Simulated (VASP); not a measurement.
# As3P in VASP: single point with PBE+D3(BJ)

Aim: the single point of As3P with PBE+D3(BJ).

All numbers are computed with VASP 6.6.1; they aren't measurements. Logs are shortened: lines on timing, memory, paths and dates and some standing lists are left out, and cuts for length are marked.

### 1 The cell of the first run

The cell holds a sheet with vacuum, 4 atoms: a = 3.495 Å, b = 3.495 Å, c = 36.987 Å, α = 90.00°, β = 90.00°, γ = 120.00°.

### 2 Single point, PBE+D3(BJ)

INCAR

```
ALGO = Normal
DIPOL = 0.5 0.5 0.270
EDIFF = 1E-6
ENCUT = 400
GGA = PE
GGA_COMPAT = F
IDIPOL = 3
ISIF = 2
ISMEAR = 0
IVDW = 12
LASPH = T
LCHARG = F
LDIPOL = T
LREAL = F
LWAVE = F
NBANDS = 33
NELM = 120
NELMDL = -8
PREC = Accurate
SIGMA = 0.02
```

KPOINTS

```
k-points
0
Gamma
  12 12 1
```

POSCAR

```
As3P
1.0
    3.4951579406     -0.0000001355      0.0000000000
   -1.7475788529      3.0268956346      0.0000000000
    0.0000000000      0.0000000000     36.9868763465
P As
1 3
Direct
    0.0000000000      0.0000000000      0.1813955819
    0.3333333333      0.6666666667      0.2167327611
    0.3333333333      0.6666666667      0.3216736034
    0.0000000000      0.0000000000      0.3600537306
```

Potentials or basis: VASP PAW PBE potentials, release 64 (P, As_d).

Launch:

```
cat potpaw_PBE.64/P/POTCAR potpaw_PBE.64/As_d/POTCAR > POTCAR
mpirun -np 1 vasp_std > vasp.out
```

OUTCAR:

```text
EDIFF = 1E-6
   ENCUT = 400
   GGA = PE
   ISIF = 2
   ISMEAR = 0
   IVDW = 12
   LASPH = T
   LREAL = F
   NELM = 120
   NELMDL = -8
   PREC = Accurate
 IVDW          = 12

 ion  position               nearest neighbor table
   1  0.000  0.000  0.181-   2 2.40   2 2.40   2 2.40
   2  0.333  0.667  0.217-   1 2.40   1 2.40   1 2.40
   3  0.333  0.667  0.322-   4 2.47   4 2.47   4 2.47
   4  0.000  0.000  0.360-   3 2.47   3 2.47   3 2.47

  LATTYP: Found a hexagonal cell.
 ALAT       =     3.4951579406
 C/A-ratio  =    10.5823190182

  Lattice vectors:

 A1 = (   3.4951579406,  -0.0000001355,   0.0000000000)
 A2 = (  -1.7475788529,   3.0268956346,   0.0000000000)
 A3 = (   0.0000000000,   0.0000000000,  36.9868763465)

Analysis of symmetry for initial positions (statically):
=====================================================================
 Subroutine PRICEL returns:
 Original cell was already a primitive cell.

 Routine SETGRP: Setting up the symmetry group for a
 hexagonal supercell.

 Subroutine GETGRP returns: Found  6 space group operations
 (whereof  6 operations were pure point group operations)
 out of a pool of 24 trial point group operations.

The static configuration has the point symmetry C_3v.

Analysis of symmetry for dynamics (positions and initial velocities):
=====================================================================
 Subroutine PRICEL returns:
 Original cell was already a primitive cell.

 Routine SETGRP: Setting up the symmetry group for a
 hexagonal supercell.

 Subroutine GETGRP returns: Found  6 space group operations
 (whereof  6 operations were pure point group operations)
 out of a pool of 24 trial point group operations.

The dynamic configuration has the point symmetry C_3v.

 Subroutine INISYM returns: Found  6 space group operations
 (whereof  6 operations are pure point group operations),
 and found     1 'primitive' translations

----------------------------------------------------------------------------------------

                                     Primitive cell

  volume of cell :     391.3018

  direct lattice vectors                    reciprocal lattice vectors
     3.495157941 -0.000000135  0.000000000     0.286110110  0.165185734  0.000000000
    -1.747578853  3.026895635  0.000000000     0.000000013  0.330371490  0.000000000
     0.000000000  0.000000000 36.986876346     0.000000000  0.000000000  0.027036617

  length of vectors
     3.495157941  3.495157941 36.986876346     0.330371490  0.330371490  0.027036617

  position of ions in fractional coordinates (direct lattice)
[... 86 lines left out ...]
   TEBEG  =    0.0;   TEEND  =   0.0 temperature during run
   PSTRESS=    0.0 pullay stress
   NELECT =      50.0000    total number of electrons
   NUPDOWN=      -1.0000    fix difference up-down
   EMIN   =  10.00;   EMAX   =-10.00  energy-range for DOS
   EFERMI =   0.00;   METHOD = LEGACY
   ISMEAR =     0;   SIGMA  =   0.02  broadening in eV -4-tet -1-fermi 0-gaus
   EFERMI_NEDOS =   21; number of points for ismear=-14 and -15
   IALGO  =     38    algorithm
   IMIX   =      4    mixing-type and parameters
     AMIX     =   0.40;   BMIX     =  1.00
     AMIX_MAG =   1.60;   BMIX_MAG =  1.00
  volume/ion in A,a.u.               =      97.83       660.16
  Fermi-wavevector in a.u.,A,eV,Ry     =   0.824570  1.558211  9.250815  0.679916
  Thomas-Fermi vector in A             =   1.936278
   LORBIT       =      0    0 simple, 1 ext, 2 COOP (PROOUT), +10 PAW based schemes
   GGA     = PE    functional components
   LHFCALC =     F    Hartree Fock is set to
   AEXX    =    0.0000 exact exchange contribution
   IVDW    =    12    specifies the selected vdW correction
   LEPSILON=     F    determine dielectric tensor
   LRPA    =     F    only Hartree local field effects (RPA)
 non-spin polarized calculation
 Gauss-broadening in eV      SIGMA  =   0.02
  energy-cutoff  :      400.00
  volume of cell :      391.30
 maximum number of plane-waves:      7137
 NGX is ok and might be reduce to    24

 dipolmoment           0.000000      0.000000      0.000015 electrons x Angstroem

 number of electron      49.9999936 magnetization

 dipolmoment           0.000000      0.000000     -0.028304 electrons x Angstroem

 Free energy of the ion-electron system (eV)
  ---------------------------------------------------
  ext. energy  EPLUGINS =         0.00000000
  ---------------------------------------------------
  free energy    TOTEN  =       -19.23451651 eV

  energy without entropy =      -19.23451651  energy(sigma->0) =      -19.23451651

 E-fermi :  -3.2129     XC(G=0):  -2.7565

 val. band max:       -3.2983541370   @ k =   0.0000   0.0000   0.0000
 cond. band min:      -2.2731449611   @ k =   0.3333   0.0000   0.0000
 fundamental gap:      1.0252091759
 Fermi energy:        -3.2128973032

 k-point     1 :       0.0000    0.0000    0.0000
  band No.  band energies     occupation
      1     -38.8791      2.00000
      2     -38.8791      2.00000
      3     -38.8217      2.00000
      4     -38.8217      2.00000
      5     -38.8016      2.00000
      6     -38.7420      2.00000
[... 673 lines left out ...]
     32       4.0070      0.00000
     33       5.0134      0.00000

------------------------ aborting loop because EDIFF is reached ----------------------------------------

 vacuum level on the upper side and lower side of the slab       (xc-potential included)        -0.246         0.230

 Edisp (eV)   -1.00800

 E8    (eV) :    -0.4303

  FORCE on cell =-STRESS in cart. coord.  units (eV):
  Direction    XX          YY          ZZ          XY          YZ          ZX
  --------------------------------------------------------------------------------------
  -------------------------------------------------------------------------------------
  Total      -0.12525    -0.12525    -0.09026    -0.00000     0.00000    -0.00000
  in kB      -0.51283    -0.51283    -0.36959    -0.00000     0.00000    -0.00000
  external pressure =       -0.47 kB  Pullay stress =        0.00 kB

 VOLUME and BASIS-vectors are now :
 -----------------------------------------------------------------------------
  energy-cutoff  :      400.00
  volume of cell :      391.30
      direct lattice vectors                 reciprocal lattice vectors
     3.495157941 -0.000000135  0.000000000     0.286110110  0.165185734  0.000000000
    -1.747578853  3.026895635  0.000000000     0.000000013  0.330371490  0.000000000
     0.000000000  0.000000000 36.986876346     0.000000000  0.000000000  0.027036617

 POSITION                                       TOTAL-FORCE (eV/Angst)
 -----------------------------------------------------------------------------------
      0.00000      0.00000      6.70926         0.000000     -0.000000      0.022714
      0.00000      2.01793      8.01627        -0.000000      0.000000     -0.023699
      0.00000      2.01793     11.89770        -0.000000     -0.000000     -0.023680
      0.00000      0.00000     13.31726         0.000000      0.000000      0.024665
 -----------------------------------------------------------------------------------
    total drift:                                0.000000      0.000000      0.000463

  FREE ENERGIE OF THE ION-ELECTRON SYSTEM (eV)
  ---------------------------------------------------
  free  energy   TOTEN  =       -20.2425132851 eV

  energy  without entropy=      -20.2425132851  energy(sigma->0) =      -20.24251329

 vacuum level on the upper side and lower side of the slab         1.689         2.171
```

stdout:

```text
POSCAR found type information on POSCAR P As
 POSCAR found :  2 types and       4 ions
 scaLAPACK will be used
 LDA part: xc-table for (Slater+PW92), standard interpolation
 POSCAR, INCAR and KPOINTS ok, starting setup
 FFT: planning ... GRIDC
 FFT: planning ... GRID_SOFT
 FFT: planning ... GRID
 WAVECAR not read
 entering main loop
```

Wall time 5.5 min (1 thread of AMD EPYC 7R13 (Zen 3), shared host); peak memory 0.41 GiB.

What came out:

- Free energy: -20.2425 eV
- Largest force: 0.025 eV/Å
- Band gap on the k mesh: 1.03 eV (least direct gap 1.71 eV)
- Dispersion energy per atom: -0.252 eV

Forces on the atoms (eV/Å):
```
P    0.000  0.000  0.023
As   0.000  0.000 -0.024
As   0.000  0.000 -0.024
As   0.000  0.000  0.025
```
